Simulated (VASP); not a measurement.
Wanted: the native input for a VASP 6.6.1 run.

```yaml
Task: single point
Functional: PBE
Potentials_or_basis: VASP PAW PBE potentials, release 64 (Mo_sv, N)
Cutoff: 520 eV
k_mesh: 5 × 5 × 1
Occupations: gaussian, width 0.1 eV
Spin: no spin polarisation
Dipole_correction: yes
Further_INCAR_settings: ALGO = Normal; EDIFF = 1e-07; NBANDS = 98
```

The structure of Mo12N lies in POSCAR:

```
Mo12N
1.0
    5.4740406976      0.0000000000      0.0000000000
   -1.8246802325      5.1609750637      0.0000000000
    0.0000000000      0.0000000000     19.8082144129
Mo N
12 1
Direct
    0.2500000000      0.2500000000      0.2019364248
    0.2500000000      0.7500000000      0.2019364248
    0.7500000000      0.2500000000      0.2019364248
    0.7500000000      0.7500000000      0.2019364248
    0.0000000000      0.0000000000      0.3106872619
    0.0000000000      0.5000000000      0.3106872619
    0.5000000000      0.0000000000      0.3106872619
    0.5000000000      0.5000000000      0.3106872619
    0.2500000000      0.2500000000      0.4194327787
    0.2500000000      0.7500000000      0.4194327787
    0.7500000000      0.2500000000      0.4194327787
    0.7500000000      0.7500000000      0.4194327787
    0.2500000000      0.5000000000      0.4857154923
```

These files were run (other wordings do the same):

INCAR

```
SYSTEM = Mo12N
PREC = Accurate
ENCUT = 520
EDIFF = 1E-7
ISMEAR = 0
SIGMA = 0.1
LREAL = .FALSE.
LASPH = .TRUE.
NELM = 100
ALGO = Normal
ISIF = 2
LWAVE = .FALSE.
LCHARG = .TRUE.
LDIPOL = .TRUE.
IDIPOL = 3
DIPOL = 0.5 0.5 0.324
GGA = PE
LELF = .TRUE.
LVHAR = .TRUE.
LVACPOTAV = .TRUE.
NBANDS = 98
```

KPOINTS

```
regular mesh
0
G
  5 5 1
  0 0 0
```

Potentials or basis: VASP PAW PBE potentials, release 64 (Mo_sv, N).

Run with:

```console
$ cat potpaw_PBE.64/Mo_sv/POTCAR potpaw_PBE.64/N/POTCAR > POTCAR
$ mpirun -np 1 vasp_std > vasp.out
```

It gave:

| Quantity | Value |
| --- | --- |
| Largest force | 0.993 eV/Å |
| Band gap on the k mesh | zero (an odd number of electrons rules out a gap without spin polarisation) |

It took 66 min on 1 thread of Intel Xeon 8259CL, with other jobs on the host, peak memory 0.85 GiB.
